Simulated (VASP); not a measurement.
Write the native input for VASP 6.6.1 that does the following.

* Task: single point
* Functional: PBE
* Potentials or basis: VASP PAW PBE potentials, release 64 (Ta_pv)
* Cutoff: 500 eV
* k mesh: 15 × 15 × 8
* Occupations: fermi-dirac, width 0.08 eV
* Spin: no spin polarisation
* Dipole correction: no
* Further INCAR settings: ALGO = Normal; EDIFF = 1e-06; NBANDS = 18

The structure of Ta lies in POSCAR:

```
Ta
1.0
    2.4734253834      0.0000000000      0.0000000000
   -1.2367126917      2.1420492164      0.0000000000
    0.0000000000      0.0000000000      4.2446225730
Ta
2
Direct
    0.3333333333      0.6666666667      0.2500000000
    0.6666666667      0.3333333333      0.7500000000
```

This isn't the form of Ta at room conditions, which is bcc.

These files were run (other wordings do the same):

INCAR

```
SYSTEM = Ta
ALGO = Normal ; EDIFF = 1E-6
ENCUT = 500 ; GGA = PE
GGA_COMPAT = .FALSE. ; ISIF = 2
ISMEAR = -1 ; LASPH = .TRUE.
LCHARG = .TRUE. ; LELF = .TRUE.
LREAL = .FALSE. ; LVHAR = .TRUE.
LWAVE = .FALSE. ; NBANDS = 18
NELM = 120 ; PREC = Accurate
SIGMA = 0.08
```

KPOINTS

```
k-points
0
G
  15 15 8
  0 0 0
```

Potentials or basis: VASP PAW PBE potentials, release 64 (Ta_pv).

Run with:

```console
$ cat potpaw_PBE.64/Ta_pv/POTCAR > POTCAR
$ mpirun -np 1 vasp_std > vasp.out
```

Results of the run:

* Pressure: 247.1 GPa
* Band gap on the k mesh: zero (bands 11 and 12 overlap by 4.80 eV)

Caveat: the cell stands under pressure; spin-orbit coupling is left out, which moves the levels of the heavy elements.

It took 48 s on 1 thread of Intel Xeon 8481C (shared host), peak memory 0.16 GiB.
